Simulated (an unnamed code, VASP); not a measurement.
## Al: VASP beside the unnamed code

INCAR

```
  ALGO = Normal
  EDIFF = 1E-6
  ENCUT = 500
  GGA = PS
  GGA_COMPAT = False
  ISIF = 2
  ISMEAR = 0
  LASPH = True
  LCHARG = False
  LREAL = False
  LWAVE = False
  NBANDS = 22
  NELM = 120
  PREC = Accurate
  SIGMA = 0.15
```

KPOINTS

```
k-points
0
Gamma
  21 13 6
```

File POSCAR:

```
Al
1.0
   -1.6064390039      1.6064390039     -1.6064390039
   -3.2128780077     -3.2128780077      0.0000000000
   -6.4257560155      5.3547966796      6.9612356835
Al
8
Direct
    0.5833333333      0.4895833333      0.0625000000
   -0.6250000000     -0.1562500000      0.9375000000
    0.6666666667      0.4479166667      0.3125000000
    0.1250000000     -0.0312500000      0.1875000000
   -0.2500000000      0.4062500000      0.5625000000
    0.2083333333     -0.0729166667      0.4375000000
   -0.1666666667      0.3645833333      0.8125000000
    0.2916666667     -0.1145833333      0.6875000000
```

Input for the unnamed code:

```yaml
crystal:
  lattice:
    - [-1.6064390039, 1.6064390039, -1.6064390039]
    - [-3.2128780077, -3.2128780077, 0.0]
    - [-6.4257560155, 5.3547966796, 6.9612356835]
  atoms:
    - { symbol: Al, position: [0.5833333333, 0.4895833333, 0.0625] }
    - { symbol: Al, position: [-0.625, -0.15625, 0.9375] }
    - { symbol: Al, position: [0.6666666667, 0.4479166667, 0.3125] }
    - { symbol: Al, position: [0.125, -0.03125, 0.1875] }
    - { symbol: Al, position: [-0.25, 0.40625, 0.5625] }
    - { symbol: Al, position: [0.2083333333, -0.0729166667, 0.4375] }
    - { symbol: Al, position: [-0.1666666667, 0.3645833333, 0.8125] }
    - { symbol: Al, position: [0.2916666667, -0.1145833333, 0.6875] }
basis:
  ecutwfc: 420
kpoints:
  mp_grid: { grid: [21, 13, 6] }
hamiltonian:
  xc: pbesol
scf:
  occupations: { method: gaussian, width: 0.15 }
output:
  forces: true
  stress: true
  eigenvalues: true
```

Alike in both runs: task single point; functional PBEsol; k mesh 21 × 13 × 6; occupations gaussian, width 0.15 eV; no spin polarisation.

```csv
,VASP,unnamed code
version,VASP 6.6.1,unnamed code
potentials or method,"VASP PAW PBE potentials, release 64 (Al)","scalar-relativistic, plane waves, PAW"
plane-wave cutoff (eV),500,420
valence electrons in the cell,24,24
```

VASP gave:

```
gap on the k mesh at the Fermi level (eV)                     : none
pressure (GPa)                                                : 3.3
traceless stress, the component that is largest in VASP (GPa) : 4.89
rms of the force components (eV/Å)                            : 1.130
```

What did the unnamed code give for the same quantities?

gap on the k mesh at the Fermi level (eV): none; pressure (GPa): 3.2; traceless stress, the component that is largest in VASP (GPa): 4.86; rms of the force components (eV/Å): 1.124.

VASP's potentials were made for PBE, not for PBEsol. Atom by atom the forces differ by 0.006 eV/Å (rms over components). A gap of «none» marks a metal or a gap that the smearing closes. The functional is the same, so the differences come from potentials, cutoffs and numerics.

How long it took:

|  | VASP | unnamed code |
| --- | --- | --- |
| wall time | not given | 18 s |
| run on | 1 core | 2 threads |
| processor | virtual AMD Turin | AMD EPYC 9R45 (Zen 5) |
| launch command | `mpirun -np 1 vasp_std > vasp.out` | `dft run input.yaml --threads 2 --pin off --max-ram 5120MiB --backend cpu --events-out ev --progress --plain --runs-dir out` |

Each time is that of a single run on a host shared with other jobs, which can slow it. A time includes anything else that the run computed. The unnamed code was a development build. These times show the scale of the cost.
